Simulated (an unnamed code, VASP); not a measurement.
## Two plane-wave programs on In

```
CELL_PARAMETERS angstrom
-1.66026 1.66026 2.64314
1.66026 -1.66026 2.64314
1.66026 1.66026 -2.64314
ATOMIC_POSITIONS crystal
In 0.00000 0.00000 0.00000
```

Alike in both runs: task single point; functional PBE; k mesh 20 × 20 × 20; occupations gaussian, width 0.15 eV; no spin polarisation.

```csv
,VASP,unnamed code
version,VASP 6.6.1,unnamed code
potentials or method,"VASP PAW PBE potentials, release 64 (In_d)","scalar-relativistic, plane waves, PAW"
plane-wave cutoff (eV),520,420
valence electrons in the cell,13,13
```

The unnamed code gave:

* gap on the k mesh at the Fermi level (eV): none
* pressure (GPa): -1.7
* traceless stress, the component that is largest in VASP (GPa): -0.18

What did VASP give for the same quantities?

gap on the k mesh at the Fermi level (eV): none; pressure (GPa): -1.8; traceless stress, the component that is largest in VASP (GPa): -0.19.

A gap of «none» marks a metal or a gap that the smearing closes.

Cost of the runs:

- unnamed code: 12 s of wall time on 1 thread of an Arm Neoverse V1, started by `dft run input.yaml --threads 1 --pin off --max-ram 2048MiB --backend cpu --events-out ev --progress --plain --runs-dir out`.

Each time is that of a single run on a host shared with other jobs, which can slow it. A run may also have computed things that aren't shown. The unnamed code was a development build. These times show the scale of the cost.
